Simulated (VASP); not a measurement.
# InGa3N4 (P4/mmm) in VASP: relaxation of cell and atoms with PBE

Aim: the relaxation of cell and atoms of InGa3N4 with PBE.

All numbers are computed with VASP 6.6.1; they aren't measurements. Logs are shortened: lines on timing, memory, paths and dates and some standing lists are left out, and cuts for length are marked.

## 1. The cell of the first run

The structure is tetragonal, space group P4/mmm (No. 123). Conventional cell: a = 3.128 Å, b = 3.128 Å, c = 8.763 Å, α = 90.00°, β = 90.00°, γ = 90.00°. Within 2.9 Å of In (site symmetry 4/mmm) lie 6 N at 2.21 to 2.33 Å. Ga (site symmetry 4mm) has 6 N at 2.06 to 2.32 Å within 2.7 Å. Ga (site symmetry 4/mmm) has 6 N at 2.05 to 2.21 Å within 2.7 Å. Within 2.7 Å of N (site symmetry 4/mmm) lie 6 Ga at 2.06 to 2.21 Å. Within 2.7 Å of N (site symmetry 4mm) lie 5 Ga at 2.05 to 2.21 Å and 1 In at 2.33 Å. Within 2.9 Å of N (site symmetry 4/mmm) lie 4 In at 2.21 Å and 2 Ga at 2.32 Å.

## 2. Relaxation of cell and atoms, PBE

File INCAR:

```
PREC = Accurate
ENCUT = 600
EDIFF = 1E-6
ISMEAR = 0
SIGMA = 0.1
LREAL = False
LASPH = True
NELM = 100
ALGO = Normal
ISIF = 3
LWAVE = False
LCHARG = False
GGA = PE
IBRION = 2
NSW = 100
EDIFFG = -0.01
```

File KPOINTS:

```
Automatic mesh
0
Gamma
  12 12 4
```

File POSCAR:

```
InGa3N4
1.0
    3.1278709078      0.0000000000      0.0000000000
    0.0000000000      3.1278709078      0.0000000000
    0.0000000000      0.0000000000      8.7629938682
In Ga N
1 3 4
Direct
    0.5000000000      0.5000000000      0.5000000000
    0.0000000000      0.0000000000      0.2351419173
    0.0000000000      0.0000000000      0.7648580827
    0.5000000000      0.5000000000      0.0000000000
    0.0000000000      0.0000000000      0.0000000000
    0.5000000000      0.5000000000      0.2344888323
    0.0000000000      0.0000000000      0.5000000000
    0.5000000000      0.5000000000      0.7655111677
```

Potentials or basis: VASP PAW PBE potentials, release 64 (In_d, Ga_d, N).

Launch:

```bash
$ cat potpaw_PBE.64/In_d/POTCAR potpaw_PBE.64/Ga_d/POTCAR potpaw_PBE.64/N/POTCAR > POTCAR
$ mpirun -np 1 vasp_std > vasp.out
```

OUTCAR:

```text
PREC = Accurate
   ENCUT = 600
   EDIFF = 1E-6
   ISMEAR = 0
   LREAL = False
   LASPH = True
   NELM = 100
   ISIF = 3
   GGA = PE
   IBRION = 2
   NSW = 100
   EDIFFG = -0.01

 ion  position               nearest neighbor table
   1  0.500  0.500  0.500-   7 2.21   7 2.21   7 2.21   7 2.21   8 2.33   6 2.33   3 3.21   3 3.21
                             2 3.21   3 3.21   2 3.21   2 3.21   3 3.21   2 3.21
   2  0.000  0.000  0.235-   5 2.06   6 2.21   6 2.21   6 2.21   6 2.21   7 2.32   1 3.21   1 3.21
                             1 3.21   1 3.21
   3  0.000  0.000  0.765-   5 2.06   8 2.21   8 2.21   8 2.21   8 2.21   7 2.32   1 3.21   1 3.21
                             1 3.21   1 3.21
   4  0.500  0.500  0.000-   6 2.05   8 2.05   5 2.21   5 2.21   5 2.21   5 2.21
   5  0.000  0.000  0.000-   2 2.06   3 2.06   4 2.21   4 2.21   4 2.21   4 2.21
   6  0.500  0.500  0.234-   4 2.05   2 2.21   2 2.21   2 2.21   2 2.21   1 2.33
   7  0.000  0.000  0.500-   1 2.21   1 2.21   1 2.21   1 2.21   3 2.32   2 2.32
   8  0.500  0.500  0.766-   4 2.05   3 2.21   3 2.21   3 2.21   3 2.21   1 2.33

  LATTYP: Found a simple tetragonal cell.
 ALAT       =     3.1278709078
 C/A-ratio  =     2.8015842490

  Lattice vectors:

 A1 = (   3.1278709078,   0.0000000000,   0.0000000000)
 A2 = (   0.0000000000,   3.1278709078,   0.0000000000)
 A3 = (   0.0000000000,   0.0000000000,   8.7629938682)

Analysis of symmetry for initial positions (statically):
=====================================================================
 Subroutine PRICEL returns:
 Original cell was already a primitive cell.

 Routine SETGRP: Setting up the symmetry group for a
 simple tetragonal supercell.

 Subroutine GETGRP returns: Found 16 space group operations
 (whereof 16 operations were pure point group operations)
 out of a pool of 16 trial point group operations.

The static configuration has the point symmetry D_4h.

Analysis of symmetry for dynamics (positions and initial velocities):
=====================================================================
 Subroutine PRICEL returns:
 Original cell was already a primitive cell.

 Routine SETGRP: Setting up the symmetry group for a
 simple tetragonal supercell.

 Subroutine GETGRP returns: Found 16 space group operations
 (whereof 16 operations were pure point group operations)
 out of a pool of 16 trial point group operations.

The dynamic configuration has the point symmetry D_4h.

 Subroutine INISYM returns: Found 16 space group operations
 (whereof 16 operations are pure point group operations),
 and found     1 'primitive' translations

----------------------------------------------------------------------------------------

                                     Primitive cell

  volume of cell :      85.7334

  direct lattice vectors                    reciprocal lattice vectors
     3.127870908  0.000000000  0.000000000     0.319706289  0.000000000  0.000000000
     0.000000000  3.127870908  0.000000000     0.000000000  0.319706289  0.000000000
     0.000000000  0.000000000  8.762993868     0.000000000  0.000000000  0.114116250

  length of vectors
     3.127870908  3.127870908  8.762993868     0.319706289  0.319706289  0.114116250

  position of ions in fractional coordinates (direct lattice)
     0.500000000  0.500000000  0.500000000
     0.000000000  0.000000000  0.235141917
     0.000000000  0.000000000  0.764858083
     0.500000000  0.500000000  0.000000000
     0.000000000  0.000000000  0.000000000
     0.500000000  0.500000000  0.234488832
     0.000000000  0.000000000  0.500000000
     0.500000000  0.500000000  0.765511168

  ion indices of the primitive-cell ions
   primitive index   ion index
                 1           1
                 2           2
                 3           3
                 4           4
                 5           5
                 6           6
                 7           7
                 8           8

----------------------------------------------------------------------------------------

 KPOINTS: Automatic mesh

Automatic generation of k-mesh.
 Grid dimensions read from file:
 generate k-points for:   12   12    4

 Generating k-lattice:

  Cartesian coordinates                     Fractional coordinates (reciprocal lattice)
     0.026642191  0.000000000  0.000000000     0.083333333  0.000000000  0.000000000
     0.000000000  0.026642191  0.000000000     0.000000000  0.083333333  0.000000000
[... 49 lines left out ...]
   PREC   = accura    normal or accurate (medium, high low for compatibility)
   ISTART =      0    job   : 0-new  1-cont  2-samecut
   ICHARG =      2    charge: 1-file 2-atom 10-const
   ISPIN  =      1    spin polarized calculation?
   LNONCOLLINEAR =      F non collinear calculations
   LSORBIT =      F    spin-orbit coupling
   LASPH  =      T    aspherical Exc in radial PAW
   ENCUT  =  600.0 eV  44.10 Ry    6.64 a.u.   6.25  6.25 17.50*2*pi/ulx,y,z
   NELM   =    100;   NELMIN=  2; NELMDL= -5     # of ELM steps
   EDIFF  = 0.1E-05   stopping-criterion for ELM
   LREAL  =      F    real-space projection
   EDIFFG = -.1E-01   stopping-criterion for IOM
   NSW    =    100    number of steps for IOM
   IBRION =      2    ionic relax: 0-MD 1-quasi-New 2-CG
   NFREE  =      1    steps in history (QN), initial steepest desc. (CG)
   ISIF   =      3    stress and relaxation
   ISYM   =      2    0-nonsym 1-usesym 2-fastsym
   POTIM  = 0.5000    time-step for ionic-motion
   TEBEG  =    0.0;   TEEND  =   0.0 temperature during run
   PSTRESS=    0.0 pullay stress
   NELECT =      72.0000    total number of electrons
   NUPDOWN=      -1.0000    fix difference up-down
   EMIN   =  10.00;   EMAX   =-10.00  energy-range for DOS
   EFERMI =   0.00;   METHOD = LEGACY
   ISMEAR =     0;   SIGMA  =   0.10  broadening in eV -4-tet -1-fermi 0-gaus
   EFERMI_NEDOS =   21; number of points for ismear=-14 and -15
   IALGO  =     38    algorithm
   IMIX   =      4    mixing-type and parameters
     AMIX     =   0.40;   BMIX     =  1.00
     AMIX_MAG =   1.60;   BMIX_MAG =  1.00
  volume/ion in A,a.u.               =      10.72        72.32
  Fermi-wavevector in a.u.,A,eV,Ry     =   1.544551  2.918778 32.458577  2.385638
  Thomas-Fermi vector in A             =   2.650056
   LORBIT       =      0    0 simple, 1 ext, 2 COOP (PROOUT), +10 PAW based schemes
   GGA     = PE    functional components
   LHFCALC =     F    Hartree Fock is set to
   AEXX    =    0.0000 exact exchange contribution
   IVDW    =     0    specifies the selected vdW correction
   LEPSILON=     F    determine dielectric tensor
   LRPA    =     F    only Hartree local field effects (RPA)
 conjugate gradient relaxation of ions
 non-spin polarized calculation
 Gauss-broadening in eV      SIGMA  =   0.10
  energy-cutoff  :      600.00
  volume of cell :       85.73
 maximum number of plane-waves:      2882
 NGX is ok and might be reduce to    28
   NGX = 13   NGY = 13   NGZ = 35

--------------------------------------- Ionic step        1  -------------------------------------------

 number of electron      72.0000007 magnetization

 Free energy of the ion-electron system (eV)
  ---------------------------------------------------
  ext. energy  EPLUGINS =         0.00000000
  ---------------------------------------------------
  free energy    TOTEN  =       -43.40371554 eV

  energy without entropy =      -43.40206558  energy(sigma->0) =      -43.40289056

------------------------ aborting loop because EDIFF is reached ----------------------------------------

  FORCE on cell =-STRESS in cart. coord.  units (eV):
  Direction    XX          YY          ZZ          XY          YZ          ZX
  --------------------------------------------------------------------------------------
  -------------------------------------------------------------------------------------
  Total        0.0374195      0.0374195      0.0469643      0.0000000      0.0000000     -0.0000000
  in kB        0.6992923      0.6992923      0.8776639      0.0000000      0.0000000     -0.0000000
  external PRESSURE =       0.7587495 kB  Pullay stress =       0.0000000 kB

 VOLUME and BASIS-vectors are now :
 -----------------------------------------------------------------------------
  energy-cutoff  :      600.00
  volume of cell :       85.73
      direct lattice vectors                 reciprocal lattice vectors
     3.127870908  0.000000000  0.000000000     0.319706289  0.000000000  0.000000000
     0.000000000  3.127870908  0.000000000     0.000000000  0.319706289  0.000000000
     0.000000000  0.000000000  8.762993868     0.000000000  0.000000000  0.114116250

 POSITION                                       TOTAL-FORCE (eV/Angst)
 -----------------------------------------------------------------------------------
      1.56394      1.56394      4.38150        -0.000000     -0.000000      0.000000
      0.00000      0.00000      2.06055        -0.000000     -0.000000      0.059240
      0.00000      0.00000      6.70245         0.000000     -0.000000     -0.059240
      1.56394      1.56394      0.00000        -0.000000     -0.000000      0.000000
      0.00000      0.00000      0.00000        -0.000000     -0.000000      0.000000
      1.56394      1.56394      2.05482        -0.000000      0.000000     -0.059664
      0.00000      0.00000      4.38150        -0.000000     -0.000000      0.000000
      1.56394      1.56394      6.70817         0.000000     -0.000000      0.059664
 -----------------------------------------------------------------------------------
    total drift:                                0.000000      0.000000      0.000000

  FREE ENERGIE OF THE ION-ELECTRON SYSTEM (eV)
  ---------------------------------------------------
  free  energy   TOTEN  =       -43.4037155376 eV

  energy  without entropy=      -43.4020655764  energy(sigma->0) =      -43.40289056

--------------------------------------- Ionic step        2  -------------------------------------------

 number of electron      72.0000006 magnetization

 Free energy of the ion-electron system (eV)
  ---------------------------------------------------
  ext. energy  EPLUGINS =         0.00000000
  ---------------------------------------------------
  free energy    TOTEN  =       -43.40401445 eV

  energy without entropy =      -43.40234175  energy(sigma->0) =      -43.40317810

 E-fermi :   7.9532     XC(G=0): -12.5166

 val. band max:        7.9479436455   @ k =   0.5000   0.0000   0.2500
 cond. band min:       7.9556624391   @ k =   0.5000   0.0000   0.0000
 fundamental gap:      0.0077187936
 Fermi energy:         7.9532043626

 k-point     1 :       0.0000    0.0000    0.0000
  band No.  band energies     occupation
      1      -8.6622      2.00000
      2      -8.0149      2.00000
      3      -7.5990      2.00000
      4      -7.5911      2.00000
      5      -6.5103      2.00000
      6      -6.4907      2.00000
[... 1093 lines left out ...]
     42      15.0121      0.00000
     43      15.9988      0.00000

 [... further k-points ...]

------------------------ aborting loop because EDIFF is reached ----------------------------------------

  FORCE on cell =-STRESS in cart. coord.  units (eV):
  Direction    XX          YY          ZZ          XY          YZ          ZX
  --------------------------------------------------------------------------------------
  -------------------------------------------------------------------------------------
  Total       -0.0340385     -0.0340385     -0.0713366      0.0000000      0.0000000     -0.0000000
  in kB       -0.6356407     -0.6356407     -1.3321524      0.0000000      0.0000000     -0.0000000
  external PRESSURE =      -0.8678112 kB  Pullay stress =       0.0000000 kB

 VOLUME and BASIS-vectors are now :
 -----------------------------------------------------------------------------
  energy-cutoff  :      600.00
  volume of cell :       85.80
      direct lattice vectors                 reciprocal lattice vectors
     3.128576719  0.000000000 -0.000000000     0.319634163  0.000000000  0.000000000
     0.000000000  3.128576719  0.000000000    -0.000000000  0.319634163 -0.000000000
     0.000000000  0.000000000  8.765475638     0.000000000  0.000000000  0.114083940

 POSITION                                       TOTAL-FORCE (eV/Angst)
 -----------------------------------------------------------------------------------
      1.56429      1.56429      4.38274         0.000000     -0.000000      0.000000
      3.12858      3.12858      2.06399         0.000000     -0.000000     -0.004259
      0.00000      3.12858      6.70149        -0.000000      0.000000      0.004259
      1.56429      1.56429      0.00000         0.000000     -0.000000      0.000000
      3.12858      3.12858      0.00000         0.000000     -0.000000      0.000000
      1.56429      1.56429      2.05253         0.000000      0.000000      0.009999
      3.12858      3.12858      4.38274         0.000000     -0.000000      0.000000
      1.56429      1.56429      6.71295         0.000000     -0.000000     -0.009999
 -----------------------------------------------------------------------------------
    total drift:                                0.000000      0.000000      0.000000

  FREE ENERGIE OF THE ION-ELECTRON SYSTEM (eV)
  ---------------------------------------------------
  free  energy   TOTEN  =       -43.4040144504 eV

  energy  without entropy=      -43.4023417498  energy(sigma->0) =      -43.40317810

 reached required accuracy - stopping structural energy minimisation
```

Wall time 7 min (1 thread of AMD EPYC 9R45 (Zen 5), shared host); peak memory 0.42 GiB.

Results:

| Item | Value |
| --- | --- |
| Free energy | -43.4040 eV |
| Relaxed volume | 10.72 Å³/atom |
| Relaxed cell | a = 3.129 Å, b = 3.129 Å, c = 8.765 Å, α = 90.00°, β = 90.00°, γ = 90.00° |
| Space group after relaxing (to 0.1 Å) | P4/mmm (No. 123) |
| Energy gained by relaxing | 0.0 meV/atom |
| Ionic steps | 2 |
| Pressure after relaxing | -0.1 GPa |
| Largest force after relaxing | 0.010 eV/Å |
| Band gap on the k mesh | zero (bands 36 and 37 overlap by 0.51 eV) |

Forces in eV/Å, atoms in the order of the input:
```
In   0.000  0.000  0.000
Ga   0.000  0.000 -0.004
Ga   0.000  0.000  0.004
Ga   0.000  0.000  0.000
N    0.000  0.000  0.000
N    0.000  0.000  0.010
N    0.000  0.000  0.000
N    0.000  0.000 -0.010
```

The path:
```
step  energy change (eV)  largest force (eV/Å)  pressure (GPa)  volume (Å³)
   1              0.0000                0.0597            0.08        85.73
   2             -0.0003                0.0100           -0.09        85.80
```

Final structure:
```yaml
crystal:
  lattice:
    - [3.12858, 0.00000, 0.00000]
    - [0.00000, 3.12858, 0.00000]
    - [0.00000, 0.00000, 8.76548]
  atoms:
    - { symbol: In, position: [0.50000, 0.50000, 0.50000] }
    - { symbol: Ga, position: [0.00000, 0.00000, 0.23547] }
    - { symbol: Ga, position: [0.00000, 0.00000, 0.76453] }
    - { symbol: Ga, position: [0.50000, 0.50000, 0.00000] }
    - { symbol: N, position: [0.00000, 0.00000, 0.00000] }
    - { symbol: N, position: [0.50000, 0.50000, 0.23416] }
    - { symbol: N, position: [0.00000, 0.00000, 0.50000] }
    - { symbol: N, position: [0.50000, 0.50000, 0.76584] }
```

Caveat: semilocal functionals underestimate gaps, and a narrow one can read as zero; spin-orbit coupling is left out, which moves the levels of the heavy elements.
